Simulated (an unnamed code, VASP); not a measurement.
## Yb: VASP beside the unnamed code

```
Yb
1.0
     0.00000    2.60966    2.60966
     2.60966    0.00000    2.60966
     2.60966    2.60966    0.00000
Yb
1
Direct
  0.00000 0.00000 0.00000
```

Alike in both runs: task single point; functional r2SCAN; k mesh 10 × 10 × 10; occupations gaussian, width 0.1 eV; no spin polarisation.

|  | VASP | unnamed code |
| --- | --- | --- |
| version | VASP 6.6.1 | unnamed code |
| potentials or method | VASP PAW PBE potentials, release 64 (Yb) | plane waves (500 eV) with PAW, scalar-relativistic |
| plane-wave cutoff (eV) | 520 | 500 |
| valence electrons in the cell | 24 | 24 |

The unnamed code gave:

| Item | Value |
| --- | --- |
| pressure (GPa) | -0.3 |

Q: What did VASP give for the same quantities?

A: Pressure (GPa): 0.4.

VASP's potentials were made for PBE, not for r2SCAN. With one functional, cell and mesh, what is left measures potentials, basis and numerics.

Neither program's run includes spin-orbit coupling.

Run times:

- unnamed code: 3.7 s of wall time on 2 threads of an Arm Neoverse V2, started by `dft run input.yaml --threads 2 --pin off --max-ram 5120MiB --backend cpu --events-out ev --progress --plain --runs-dir out`.

Each time is that of a single run on a shared host, so it is rough. A run may also have computed things that aren't shown. The unnamed code was a development build.
